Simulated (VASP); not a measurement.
Input of a VASP 6.6.1 run:

The input INCAR:

```
PREC = Accurate ; ENCUT = 500
EDIFF = 1E-6 ; ISMEAR = 0
SIGMA = 0.1 ; LREAL = F
LASPH = T ; NELM = 120
ALGO = Normal ; ISIF = 2
LWAVE = F ; LCHARG = F
NBANDS = 28 ; GGA_COMPAT = F
```

File KPOINTS:

```
regular mesh
0
Gamma
  18 18 18
```

File POSCAR:

```
Ge2Mo
1.0
   -1.6379941362      1.6379941362      4.0642207530
    1.6379941362     -1.6379941362      4.0642207530
    1.6379941362      1.6379941362     -4.0642207530
Ge Mo
2 1
Direct
    0.6620508712      0.6620508712      0.0000000000
    0.3379491288      0.3379491288      0.0000000000
    0.0000000000      0.0000000000      0.0000000000
```

Potentials or basis: VASP PAW LDA potentials, release 64 (Ge_d, Mo_sv).

Run with:

```console
$ cat potpaw_LDA.64/Ge_d/POTCAR potpaw_LDA.64/Mo_sv/POTCAR > POTCAR
$ mpirun -np 1 vasp_std > vasp.out
```

(1) Predict the band gap on the k mesh.

(2) What does it give for the largest force?

(3) Estimate the pressure.

Results:

(1) zero (bands 21 and 22 overlap by 0.85 eV).

(2) 0.016 eV/Å.

(3) 0.8 GPa.

Time and hardware: the LDA single point behind this (3 atoms in its input) needed 24 min (wall time) on one MPI rank of virtual AMD Turin. The host was shared with other jobs, which can slow a run.
